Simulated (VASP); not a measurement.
Pb, 1 atom in the cell. The structure is cubic, space group Fm-3m (No. 225). Conventional cell: a = 5.034 Å, b = 5.034 Å, c = 5.034 Å, α = 90.00°, β = 90.00°, γ = 90.00°. Within 4.7 Å of Pb (site symmetry m-3m) lie 12 Pb at 3.56 Å. 

```yaml
Program: VASP 6.6.1
Task: single point
Functional: PBE
Potentials_or_basis: VASP PAW PBE potentials, release 64 (Pb_d)
Cutoff: 500 eV
k_mesh: 11 × 11 × 11
Occupations: fermi-dirac, width 0.05 eV
Spin: no spin polarisation
Dipole_correction: no
Further_INCAR_settings: ALGO = Normal; EDIFF = 1e-06; NBANDS = 13
```

Potentials or basis: VASP PAW PBE potentials, release 64 (Pb_d).

Command:

```bash
$ cat potpaw_PBE.64/Pb_d/POTCAR > POTCAR
$ mpirun -np 1 vasp_std > vasp.out
```

Hardware: 1 thread of Intel Xeon 8481C (shared host).

Problem. How long does it take, and how much memory?

Solution. Run time: 20 s on 1 thread of Intel Xeon 8481C (shared host), peak memory 0.16 GiB. Counts: scf iterations 10, k points 56.
